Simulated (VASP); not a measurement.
Here is a VASP 6.6.1 calculation.

Contents of POSCAR:

```
BeS
1.0
    0.0672913060      2.4285683494      2.4285683494
    2.4285683494      0.0672913060      2.4285683494
    2.4285683494      2.4285683494      0.0672913060
Be S
1 1
Direct
    0.0015115326      0.0015115326      0.0015115326
    0.2484884674      0.2484884674      0.2484884674
```

File INCAR.step1:

```
SYSTEM = BeS
PREC     = Accurate       ! precision mode
ENCUT    = 520            ! plane-wave cutoff, eV
EDIFF    = 1E-5           ! SCF threshold, eV
ISMEAR   = 0              ! smearing method
SIGMA    = 0.01           ! smearing width, eV
LREAL    = .False.        ! projectors in reciprocal space
LASPH    = .True.         ! aspherical terms in the spheres
NELM     = 100            ! most SCF steps
ALGO     = Normal         ! electronic algorithm
ISIF     = 2              ! what is computed and relaxed
LWAVE    = .True.         ! write WAVECAR
LCHARG   = .False.        ! write CHGCAR
NBANDS   = 11             ! bands
GGA      = PE             ! functional
```

The input INCAR.step2:

```
SYSTEM = BeS
PREC     = Accurate       ! precision mode
ENCUT    = 520            ! plane-wave cutoff, eV
EDIFF    = 1E-7           ! SCF threshold, eV
ISMEAR   = 0              ! smearing method
SIGMA    = 0.01           ! smearing width, eV
LREAL    = .False.        ! projectors in reciprocal space
LASPH    = .True.         ! aspherical terms in the spheres
NELM     = 100            ! most SCF steps
ALGO     = Normal         ! electronic algorithm
ISIF     = 2              ! what is computed and relaxed
LWAVE    = .False.        ! write WAVECAR
LCHARG   = .False.        ! write CHGCAR
GGA      = PE             ! functional
LHFCALC  = .True.         ! exact exchange
HFSCREEN = 0.2079         ! screening, 1/A
PRECFOCK = Normal       
NBANDS   = 11             ! bands
ISTART   = 1
```

The input KPOINTS:

```
Automatic mesh
0
Gamma
  6 6 6
  0 0 0
```

Potentials or basis: VASP PAW PBE potentials, release 64 (Be, S).

Command:

```bash
$ cat potpaw_PBE.64/Be/POTCAR potpaw_PBE.64/S/POTCAR > POTCAR
$ cp INCAR.step1 INCAR
$ mpirun -np 1 vasp_std > vasp.out
$ cp INCAR.step2 INCAR
$ mpirun -np 1 vasp_std > vasp.out
```

Problem. Predict the band gap on the k mesh.

Solution. 3.80 eV, indirect (least direct gap 6.13 eV).

Problem. Estimate the pressure.

Solution. 4.2 GPa.

Forces in eV/Å, atoms in the order of the input:
```
Be   0.001  0.001  0.001
S   -0.001 -0.001 -0.001
```

Caveat: the cell differs from its parent crystal (epitaxial 111 strain -3.0%); the PAW data sets were made with another functional, which shifts forces and pressure a little. A k mesh can miss the band edges.

Run time: a run of the HSE06 single point behind this (2 atoms in its input) took 7.1 min (wall time) on one MPI rank of Intel Xeon 6975P-C (Granite Rapids). The host was shared with other jobs.
